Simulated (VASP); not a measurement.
**NaTi4Pd: relaxation of cell and atoms with PBE**

The system is NaTi4Pd.

```xyz
6
Lattice="0.0000 3.5100 3.5100 3.5100 0.0000 3.5100 3.5100 3.5100 0.0000" Properties=species:S:1:pos:R:3 pbc="T T T"
Na    3.5100    3.5100    3.5100
Ti    4.3792    6.1507    4.3792
Ti    4.3792    4.3792    6.1507
Ti    6.1507    6.1507    6.1507
Ti    6.1507    4.3792    4.3792
Pd    1.7550    1.7550    1.7550
```

The cell was generated, and may not be a known phase.

```yaml
Program: VASP 6.6.1
Task: relaxation of cell and atoms
Functional: PBE
Potentials_or_basis: VASP PAW PBE potentials, release 64 (Na_pv, Ti_sv, Pd)
Cutoff: 600 eV
k_mesh: 4 × 4 × 4
Occupations: gaussian, width 0.1 eV
Spin: no spin polarisation
Dipole_correction: no
Further_INCAR_settings: ALGO = Normal; EDIFF = 1e-06; IBRION = 2; EDIFFG = -0.04; NSW = 90; ISIF = 3
```

```yaml
Relaxed_volume: 18.00 Å³/atom
Relaxed_cell: a = 5.345 Å, b = 5.345 Å, c = 5.345 Å, α = 60.00°, β = 60.00°, γ = 60.00°
Space_group_after_relaxing_to_0.1_Å: F-43m (No. 216)
Energy_gained_by_relaxing: 245.5 meV/atom
Ionic_steps: 3
Pressure_after_relaxing: 0.1 GPa
Largest_force_after_relaxing: 0.021 eV/Å
Band_gap_on_the_k_mesh: zero (an odd number of electrons rules out a gap without spin polarisation)
```

Forces on the atoms (eV/Å):
```
Na   0.000  0.000  0.000
Ti  -0.012  0.012 -0.012
Ti  -0.012 -0.012  0.012
Ti   0.012  0.012  0.012
Ti   0.012 -0.012 -0.012
Pd   0.000  0.000  0.000
```

Step by step:
| step | energy change (eV) | largest force (eV/Å) | pressure (GPa) | volume (Å³) |
| --- | --- | --- | --- | --- |
| 1 | 0.0000 | 0.2411 | 26.00 | 86.48 |
| 2 | -1.2509 | 0.0036 | -6.03 | 119.18 |
| 3 | -1.4733 | 0.0215 | 0.15 | 108.00 |

Final structure:
```yaml
crystal:
  lattice:
    - [0.00000, 3.77979, 3.77979]
    - [3.77979, 0.00000, 3.77979]
    - [3.77979, 3.77979, 0.00000]
  atoms:
    - { symbol: Na, position: [0.50000, 0.50000, 0.50000] }
    - { symbol: Ti, position: [0.87685, 0.36944, 0.87685] }
    - { symbol: Ti, position: [0.87685, 0.87685, 0.36944] }
    - { symbol: Ti, position: [0.87685, 0.87685, 0.87685] }
    - { symbol: Ti, position: [0.36944, 0.87685, 0.87685] }
    - { symbol: Pd, position: [0.25000, 0.25000, 0.25000] }
```

Levels at points of the mesh, in eV from the Fermi level:
| k point | band 30 | band 31 | band 32 | band 33 | band 34 | band 35 | band 36 | band 37 |
| --- | --- | --- | --- | --- | --- | --- | --- | --- |
| (0.00, 0.00, 0.00) | -0.72 | -0.72 | -0.72 | -0.18 | -0.18 | 2.64 | 2.64 | 2.64 |
| (0.50, 0.00, 0.00) | -0.58 | -0.05 | -0.05 | 0.26 | 0.26 | 0.29 | 0.86 | 1.05 |
| (0.50, 0.50, 0.00) | -0.70 | -0.14 | -0.14 | -0.08 | 0.07 | 0.72 | 0.99 | 0.99 |

It took 3.4 min on 1 thread of Intel(R) Xeon(R) Platinum 8259CL CPU @ 2.50GHz (Skylake/Cascade Lake), with other jobs on the host, peak memory 0.26 GiB.

Caveat: the k points lie up to 0.36 Å⁻¹ apart in the final cell, too coarse for converged energies and pressures of a metal; the volume moved by over 15 % at a fixed basis, so the end points are rough.
